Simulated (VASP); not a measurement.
# Hf6SiO16 (a cell with a defect) in VASP: further runs

Hf6SiO16 (a cell with a defect) is run at these levels: LDA; tasks: single point.

All numbers are computed with VASP 6.6.1; they aren't measurements. Logs are shortened: lines on timing, memory, paths and dates and some standing lists are left out, and cuts for length are marked.

**1. The cell of the first run**

The cell holds a defect, 23 atoms: a = 7.471 Å, b = 6.784 Å, c = 7.336 Å, α = 63.75°, β = 65.72°, γ = 61.72°.

**2. Single point, LDA**

Input file INCAR:

```
PREC = Accurate
ENCUT = 520
EDIFF = 1E-6
ISMEAR = -1
SIGMA = 0.01
LREAL = F
LASPH = T
NELM = 120
ALGO = Normal
ISIF = 2
LWAVE = F
LCHARG = F
GGA = CA
NBANDS = 97
NELECT = 164.0
GGA_COMPAT = F
```

Input file KPOINTS:

```
Automatic mesh
0
Gamma
  1 1 1
  0.25 0.25 0.25
```

Input file POSCAR:

```
Hf6SiO16
1.0
   -0.8929106200      5.2124939800      5.2775973300
    4.2687115500      0.0000000000      5.2725637200
    5.1616221700      5.2124939800     -0.0050336100
Hf Si O
6 1 16
Direct
    0.4486332600      0.2584281600      0.0162474000
    0.9257822900      0.7688613400      0.5096716400
    0.0165472200      0.7712986700      0.9333115400
    0.1059046600      0.2174998800      0.4785596600
    0.5535062300      0.7280497900      0.9623396800
    0.9831082100      0.2211992900      0.0482658900
    0.6504381300      0.4211488000      0.4725471200
    0.0940541500      0.8628300400      0.6052157600
    0.6696103600      0.3431181800      0.0333836700
    0.0980581800      0.4073962800      0.1301365200
    0.6243522800      0.8708859400      0.6547819300
    0.3331384000      0.6451492600      0.9373103800
    0.8403395600      0.1855759400      0.3892450800
    0.3965534100      0.0981947200      0.3251948200
    0.9096027300      0.5722203700      0.8596119900
    0.3004709200      0.0243108100      0.0343050800
    0.8055099900      0.5013570300      0.5080626900
    0.0590824900      0.1092691100      0.8001533300
    0.5571640100      0.6061986300      0.2766323800
    0.1646976400      0.4722522700      0.4812443300
    0.7024358700      0.9585529900      0.9568299400
    0.4838832400      0.3568138100      0.6893770200
    0.9472809200      0.8831825300      0.1959643400
```

Potentials or basis: VASP PAW LDA potentials, release 64 (Hf_pv, Si, O).

The run is started by

```bash
$ cat potpaw_LDA.64/Hf_pv/POTCAR potpaw_LDA.64/Si/POTCAR potpaw_LDA.64/O/POTCAR > POTCAR
$ mpirun -np 1 vasp_std > vasp.out
```

OUTCAR:

```text
PREC = Accurate
   ENCUT = 520
   EDIFF = 1E-6
   ISMEAR = -1
   LREAL = F
   LASPH = T
   NELM = 120
   ISIF = 2
   GGA = CA
   NELECT = 164.0

 ion  position               nearest neighbor table
   1  0.449  0.258  0.016-  14 1.99   9 2.05  21 2.09  22 2.12  12 2.21  10 2.24  16 2.26   4 3.29
                             5 3.45   3 3.46   5 3.47   7 3.48   6 3.51
   2  0.926  0.769  0.510-  11 1.97  20 1.98  23 2.04   8 2.09  15 2.29  17 2.38  13 2.39   5 3.34
                             4 3.40   3 3.45   6 3.45   4 3.76
   3  0.017  0.771  0.933-  21 2.05   8 2.09  12 2.11  23 2.16  10 2.17  18 2.18  15 2.19   6 3.39
                             4 3.45   2 3.45   1 3.46   5 3.52   6 3.55
   4  0.106  0.217  0.479-  14 1.94  20 1.98  18 2.06  17 2.16   8 2.19  10 2.31  13 2.45   7 3.02
                             1 3.29   2 3.40   3 3.45   6 3.62   2 3.76
   5  0.554  0.728  0.962-  11 1.97  12 2.07  19 2.08  16 2.10   9 2.21  15 2.27  21 2.29   2 3.34
                             6 3.44   1 3.45   1 3.47   3 3.52
   6  0.983  0.221  0.048-  18 2.04  16 2.08  15 2.09   9 2.12  23 2.16  10 2.19  13 2.23   3 3.39
                             5 3.44   7 3.45   2 3.45   1 3.51   3 3.55   4 3.62
   7  0.650  0.421  0.473-  19 1.59  22 1.59  17 1.64  13 1.72   4 3.02   6 3.45   1 3.48
   8  0.094  0.863  0.605-   2 2.09   3 2.09   4 2.19
   9  0.670  0.343  0.033-   1 2.05   6 2.12   5 2.21
  10  0.098  0.407  0.130-   3 2.17   6 2.19   1 2.24   4 2.31
  11  0.624  0.871  0.655-   5 1.97   2 1.97
  12  0.333  0.645  0.937-   5 2.07   3 2.11   1 2.21
  13  0.840  0.186  0.389-   7 1.72   6 2.23   2 2.39   4 2.45
  14  0.397  0.098  0.325-   4 1.94   1 1.99
  15  0.910  0.572  0.860-   6 2.09   3 2.19   5 2.27   2 2.29
  16  0.300  0.024  0.034-   6 2.08   5 2.10   1 2.26
  17  0.806  0.501  0.508-   7 1.64   4 2.16   2 2.38
  18  0.059  0.109  0.800-   6 2.04   4 2.06   3 2.18
  19  0.557  0.606  0.277-   7 1.59   5 2.08
  20  0.165  0.472  0.481-   4 1.98   2 1.98
  21  0.702  0.959  0.957-   3 2.05   1 2.09   5 2.29
  22  0.484  0.357  0.689-   7 1.59   1 2.12
  23  0.947  0.883  0.196-   2 2.04   6 2.16   3 2.16

  LATTYP: Found a base centered monoclinic cell.
 ALAT       =    10.3232492488
 B/A-ratio  =     1.0098552993
 C/A-ratio  =     0.6571515129
 COS(beta)  =    -0.6284796796

  Lattice vectors:

 A1 = (  -5.1616221700,   5.2124939800,   0.0050336100)
 A2 = (  -5.1616221700,  -5.2124939800,   0.0050336100)
 A3 = (   4.2687115500,   0.0000000000,   5.2725637200)

Analysis of symmetry for initial positions (statically):
=====================================================================
 Subroutine PRICEL returns:
 Original cell was already a primitive cell.

 Routine SETGRP: Setting up the symmetry group for a
 base centered monoclinic supercell.

 Subroutine GETGRP returns: Found  1 space group operations
[... 153 lines left out ...]
   IALGO  =     38    algorithm
   IMIX   =      4    mixing-type and parameters
     AMIX     =   0.40;   BMIX     =  1.00
     AMIX_MAG =   1.60;   BMIX_MAG =  1.00
  volume/ion in A,a.u.               =      12.35        83.31
  Fermi-wavevector in a.u.,A,eV,Ry     =   1.363371  2.576397 25.290237  1.858780
  Thomas-Fermi vector in A             =   2.489780
   LORBIT       =      0    0 simple, 1 ext, 2 COOP (PROOUT), +10 PAW based schemes
   GGA     = CA    functional components
   LHFCALC =     F    Hartree Fock is set to
   AEXX    =    0.0000 exact exchange contribution
   IVDW    =     0    specifies the selected vdW correction
   LEPSILON=     F    determine dielectric tensor
   LRPA    =     F    only Hartree local field effects (RPA)
 non-spin polarized calculation
  energy-cutoff  :      520.00
  volume of cell :      283.94
 maximum number of plane-waves:      7636
 NGX is ok and might be reduce to    56
   NGX = 27   NGY = 25   NGZ = 27

 number of electron     163.9999997 magnetization

 Free energy of the ion-electron system (eV)
  ---------------------------------------------------
  ext. energy  EPLUGINS =         0.00000000
  ---------------------------------------------------
  free energy    TOTEN  =      -222.11635884 eV

  energy without entropy =     -222.11635884  energy(sigma->0) =     -222.11635884

 E-fermi :   2.1773     XC(G=0): -11.3142

 val. band max:        1.9135685636   @ k =   0.2500   0.2500   0.2500
 cond. band min:       6.0027064971   @ k =  -0.0000  -0.2500  -0.0000
 fundamental gap:      4.0891379335
 Fermi energy:         2.1773451447

 k-point     1 :       0.2500    0.2500    0.2500
  band No.  band energies     occupation
      1     -27.8097      2.00000
      2     -27.7333      2.00000
      3     -27.6586      2.00000
      4     -27.6159      2.00000
      5     -27.5925      2.00000
      6     -27.4961      2.00000
[... 86 lines left out ...]
     93       7.9117      0.00000
     94       8.0824      0.00000

 k-point     2 :      -0.0000   -0.2500   -0.0000
  band No.  band energies     occupation
      1     -27.8067      2.00000
      2     -27.7316      2.00000
      3     -27.6596      2.00000
      4     -27.6160      2.00000
      5     -27.5955      2.00000
      6     -27.5028      2.00000
[... 86 lines left out ...]
     93       7.9235      0.00000
     94       8.0949      0.00000
 [bands above 94 left out]

------------------------ aborting loop because EDIFF is reached ----------------------------------------

  FORCE on cell =-STRESS in cart. coord.  units (eV):
  Direction    XX          YY          ZZ          XY          YZ          ZX
  --------------------------------------------------------------------------------------
  -------------------------------------------------------------------------------------
  Total       12.7829610     18.3917148     14.9886988      0.0324208     -0.7148903     -3.7737638
  in kB       72.1299589    103.7782737     84.5761966      0.1829397     -4.0338863    -21.2940825
  external PRESSURE =      86.8281431 kB  Pullay stress =       0.0000000 kB

 VOLUME and BASIS-vectors are now :
 -----------------------------------------------------------------------------
  energy-cutoff  :      520.00
  volume of cell :      283.94
      direct lattice vectors                 reciprocal lattice vectors
    -0.892910620  5.212493980  5.277597330    -0.096792351  0.095923372  0.078363895
     4.268711550  0.000000000  5.272563720     0.096977163 -0.095923372  0.111147536
     5.161622170  5.212493980 -0.005033610     0.096792351  0.095923372 -0.078363895

 POSITION                                       TOTAL-FORCE (eV/Angst)
 -----------------------------------------------------------------------------------
      0.78643      2.42319      3.73020         0.022789      0.083168      0.005514
      5.08614      7.48229      8.93721        -0.032627      0.093084     -0.123275
      8.09508      4.95113      4.14935        -0.090960     -0.117580      0.151655
      3.30403      3.04652      1.70330         0.124486      0.079214      0.178691
      7.58084      7.90134      6.75503        -0.105624      0.044975     -0.013109
      0.31554      5.37603      6.35449        -0.039873     -0.063990     -0.035136
[... 15 lines left out ...]
      4.64937      6.11561      4.43159         0.093970      0.426122      0.106156
      3.93571      5.95916      9.65502         0.049430      0.121676      0.150083
 -----------------------------------------------------------------------------------
    total drift:                                0.000541      0.000104      0.001177

  FREE ENERGIE OF THE ION-ELECTRON SYSTEM (eV)
  ---------------------------------------------------
  free  energy   TOTEN  =      -222.1163588400 eV

  energy  without entropy=     -222.1163588400  energy(sigma->0) =     -222.11635884
```

OSZICAR:

```text
N       E                     dE             d eps       ncg     rms          rms(c)
DAV:   1     0.114659998695E+04    0.11466E+04   -0.92534E+04   388   0.166E+03
DAV:   2    -0.180156241772E+03   -0.13268E+04   -0.12915E+04   478   0.426E+02
DAV:   3    -0.262363017831E+03   -0.82207E+02   -0.81806E+02   424   0.994E+01
DAV:   4    -0.264076557955E+03   -0.17135E+01   -0.17073E+01   472   0.149E+01
DAV:   5    -0.264114123120E+03   -0.37565E-01   -0.37510E-01   448   0.208E+00    0.147E+02
DAV:   6    -0.223484991672E+03    0.40629E+02   -0.24249E+02   408   0.464E+01    0.123E+02
DAV:   7    -0.222403707476E+03    0.10813E+01   -0.13607E+01   456   0.140E+01    0.693E+01
DAV:   8    -0.222189158673E+03    0.21455E+00   -0.12209E+00   488   0.433E+00    0.126E+01
DAV:   9    -0.222118733901E+03    0.70425E-01   -0.33767E-01   440   0.265E+00    0.515E+00
DAV:  10    -0.222117691298E+03    0.10426E-02   -0.60943E-02   456   0.920E-01    0.122E+00
DAV:  11    -0.222116269621E+03    0.14217E-02   -0.11810E-02   448   0.512E-01    0.951E-01
DAV:  12    -0.222116344416E+03   -0.74794E-04   -0.25498E-03   440   0.181E-01    0.179E-01
DAV:  13    -0.222116351957E+03   -0.75415E-05   -0.36096E-04   456   0.764E-02    0.718E-02
DAV:  14    -0.222116358906E+03   -0.69486E-05   -0.43365E-05   448   0.251E-02    0.139E-02
DAV:  15    -0.222116358533E+03    0.37308E-06   -0.14879E-05   392   0.159E-02    0.671E-03
DAV:  16    -0.222116358840E+03   -0.30734E-06   -0.28445E-06   336   0.648E-03
   1 F= -.22211636E+03 E0= -.22211636E+03  d E =-.979566E-12
```

Run time: 86 s. Hardware: 1 thread of Intel Xeon (Emerald Rapids), shared host; peak memory 0.32 GiB.

Results:

| Quantity | Value |
| --- | --- |
| Free energy | -222.1164 eV |
| Largest force | 0.720 eV/Å |

Forces in eV/Å, atoms in the order of the input:
```
Hf   0.023  0.083  0.006
Hf  -0.033  0.093 -0.123
Hf  -0.091 -0.118  0.152
Hf   0.124  0.079  0.179
Hf  -0.106  0.045 -0.013
Hf  -0.040 -0.064 -0.035
Si  -0.017  0.024  0.048
O    0.433 -0.192 -0.239
O   -0.114 -0.140  0.135
O   -0.243 -0.008  0.103
O   -0.104  0.690  0.016
O    0.171  0.159 -0.162
O   -0.146  0.061  0.162
O    0.213 -0.688  0.022
O    0.238  0.012 -0.081
O   -0.017 -0.060  0.116
O   -0.291  0.159  0.006
O   -0.003 -0.101 -0.169
O   -0.347 -0.106  0.117
O    0.177 -0.484 -0.413
O    0.028  0.008 -0.083
O    0.094  0.426  0.106
O    0.049  0.122  0.150
```

Levels at points of the mesh, in eV from the Fermi level:
```csv
k point,band 78,band 79,band 80,band 81,band 82,band 83,band 84,band 85,band 86,band 87
"(0.25, 0.25, 0.25)",-0.69,-0.60,-0.51,-0.35,-0.26,3.96,4.21,4.41,4.72,4.82
```

Caveat: the k points lie up to 0.55 Å⁻¹ apart; the cell carries a net charge on a neutralising background, which shifts energy and pressure; the cell is charged against a uniform background, so pressure and absolute levels hang on convention; spin-orbit coupling is left out, which moves the levels of the heavy elements.

**3. Single point, LDA**

Input file INCAR:

```
ALGO     = Normal         # electronic algorithm
EDIFF    = 1E-6           # SCF threshold, eV
ENCUT    = 520            # plane-wave cutoff, eV
GGA      = CA             # functional
GGA_COMPAT= False        
ISIF     = 2              # what is computed and relaxed
ISMEAR   = -1             # smearing method
LASPH    = True           # aspherical terms in the spheres
LCHARG   = False          # write CHGCAR
LREAL    = False          # projectors in reciprocal space
LWAVE    = False          # write WAVECAR
NBANDS   = 97             # bands
NELECT   = 164.0        
NELM     = 120            # most SCF steps
PREC     = Accurate       # precision mode
SIGMA    = 0.01           # smearing width, eV
```

KPOINTS is that of step 2.

Input file POSCAR:

```
Hf6SiO16
1.0
   -0.8929106200      5.2124939800      5.2775973300
    4.2687115500      0.0000000000      5.2725637200
    5.1616221700      5.2124939800     -0.0050336100
Hf Si O
6 1 16
Direct
    0.4547068600      0.2483682400      0.0348339600
    0.8974473100      0.8062770000      0.4983586400
    0.0311899800      0.7691836000      0.9264827000
    0.0682898300      0.2283240300      0.4803923600
    0.5561913200      0.6949499800      1.0266989100
    1.0032562200      0.2221759300      0.0381459000
    0.4491057700      0.3397113900      0.5227219100
    0.0856923300      0.8576071900      0.6120257700
    0.6813592300      0.3135982900      0.0606560600
    0.1066829100      0.4250254800      0.1149506000
    0.5918646400      1.0498250500      0.5732325900
    0.3621311100      0.6459654000      0.9380480100
    0.9116468400      0.1612686100      0.3503953500
    0.3689932500      0.0930683700      0.3376926100
    0.8806755600      0.5890980600      0.8589699100
    0.3123403800      0.0039586300      0.0478032600
    0.8305964600      0.5391815400      0.5239674200
    0.0652122100      0.1057102700      0.7929083700
    0.5475538200      0.5386949100      0.3295581700
    0.2185529400      0.4437978400      0.4751471000
    0.7014189400      0.9430079400      0.9748309500
    0.4009135400      0.3814923100      0.7400585100
    0.9700112600      0.8705502100      0.1866948600
```

Potentials or basis: VASP PAW LDA potentials, release 64 (Hf_pv, Si, O).

The run is started by

```bash
$ cat potpaw_LDA.64/Hf_pv/POTCAR potpaw_LDA.64/Si/POTCAR potpaw_LDA.64/O/POTCAR > POTCAR
$ mpirun -np 1 vasp_std > vasp.out
```

Wall time 95 s (1 thread of Intel Xeon 8481C, shared host); peak memory 0.32 GiB.

The run converged. Its results:

```
Free energy   : -220.9349 eV
Largest force : 0.716 eV/Å
```

Forces on the atoms (eV/Å):
```
Hf   0.076 -0.094 -0.122
Hf  -0.124  0.016  0.100
Hf   0.074 -0.018  0.071
Hf  -0.026  0.043  0.074
Hf   0.044  0.141 -0.128
Hf   0.127  0.163 -0.304
Si   0.147  0.007  0.053
O    0.414 -0.175 -0.214
O   -0.092 -0.174  0.101
O   -0.314 -0.036  0.078
O   -0.276  0.064  0.272
O    0.245  0.272 -0.186
O   -0.413  0.171  0.202
O    0.210 -0.658  0.187
O    0.253  0.120 -0.118
O    0.034 -0.013  0.146
O   -0.200  0.441  0.433
O    0.072 -0.162 -0.126
O   -0.394 -0.444 -0.111
O   -0.023  0.000 -0.275
O    0.006 -0.048 -0.098
O    0.035  0.380 -0.163
O    0.124  0.006  0.128
```

Levels at points of the mesh, in eV from the Fermi level:
| k point | band 79 | band 80 | band 81 | band 82 | band 83 | band 84 | band 85 | band 86 |
| --- | --- | --- | --- | --- | --- | --- | --- | --- |
| (0.25, 0.25, 0.25) | -0.72 | -0.58 | -0.49 | -0.35 | 3.67 | 4.15 | 4.25 | 4.53 |

Caveat: the k points lie up to 0.55 Å⁻¹ apart; the cell carries a net charge on a neutralising background, which shifts energy and pressure; the cell is charged against a uniform background, so pressure and absolute levels hang on convention; spin-orbit coupling is left out, which moves the levels of the heavy elements.
